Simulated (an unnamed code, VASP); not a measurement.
# WS2: VASP beside the unnamed code

Contents of INCAR:

```
SYSTEM = WS2
PREC = Accurate
ENCUT = 400
EDIFF = 1E-6
ISMEAR = 0
SIGMA = 0.04
LREAL = .False.
LASPH = .True.
NELM = 120
ALGO = Normal
ISIF = 2
LWAVE = .False.
LCHARG = .False.
LDIPOL = .True.
IDIPOL = 3
DIPOL = 0.5 0.5 0.615
GGA = PS
IVDW = 12
NBANDS = 20
GGA_COMPAT = .False.
NELMDL = -8
```

File KPOINTS:

```
Automatic mesh
0
Gamma
  12 12 1
  0 0 0
```

The input POSCAR:

```
WS2
1.0
    3.1238470844      0.0000000000      0.0000000000
   -1.5619235422      2.7053309326      0.0000000000
    0.0000000000      0.0000000000     25.0698156247
S W
2 1
Direct
    0.6666666667      0.3333333333      0.5495858480
    0.6666666667      0.3333333333      0.6782877105
    0.3333333333      0.6666666667      0.6162502951
```

Input for the unnamed code:

```yaml
crystal:
  lattice:
    - [3.1238470844, 0.0, 0.0]
    - [-1.5619235422, 2.7053309326, 0.0]
    - [0.0, 0.0, 25.0698156247]
  atoms:
    - { symbol: S, position: [0.6666666667, 0.3333333333, 0.549585848] }
    - { symbol: W, position: [0.3333333333, 0.6666666667, 0.6162502951] }
    - { symbol: S, position: [0.6666666667, 0.3333333333, 0.6782877105] }
basis:
  ecutwfc: 420
kpoints:
  mp_grid: { grid: [12, 12, 1] }
hamiltonian:
  xc: pbesol
  dispersion: d3bj
  pseudopotentials: { kind: paw, paw: { folder: soft_1 } }
scf:
  occupations: { method: gaussian, width: 0.04 }
  n_extra_bands: 7
  max_iter: 160
output:
  forces: true
  eigenvalues: true
efield:
  axis: 3
  dipole_correction: true
```

Alike in both runs: task single point; functional PBEsol; dispersion D3(BJ); k mesh 12 × 12 × 1; occupations gaussian, width 0.04 eV; no spin polarisation.

```csv
,VASP,unnamed code
version,VASP 6.6.1,unnamed code
potentials or method,"VASP PAW PBE potentials, release 64 (S, W_sv), cutoff 400 eV","scalar-relativistic, plane waves, PAW"
valence electrons in the cell,26,26
```

The unnamed code gave:

* gap on the k mesh at the Fermi level (eV): 1.81
* least direct gap on the mesh (eV): 2.14
* rms of the force components (eV/Å): 0.814

Q: What did VASP give for the same quantities?

A: gap on the k mesh at the Fermi level (eV): 1.81; least direct gap on the mesh (eV): 2.14; rms of the force components (eV/Å): 0.811.

VASP's potentials were made for PBE, not for PBEsol, and the unnamed code warns of the same on its side.

Neither program's run includes spin-orbit coupling.

Time and hardware:

- unnamed code: 2.7 s of wall time on 4 threads of an Intel Xeon Platinum 8488C (Sapphire Rapids), started by `dft run input.yaml --threads 4 --pin off --max-ram 10240MiB --backend cpu --events-out ev --progress --plain --runs-dir out`.

Each time is that of a single run on a shared host, so it is rough. A time includes anything else that the run computed. The unnamed code was a development build. These times show the scale of the cost.
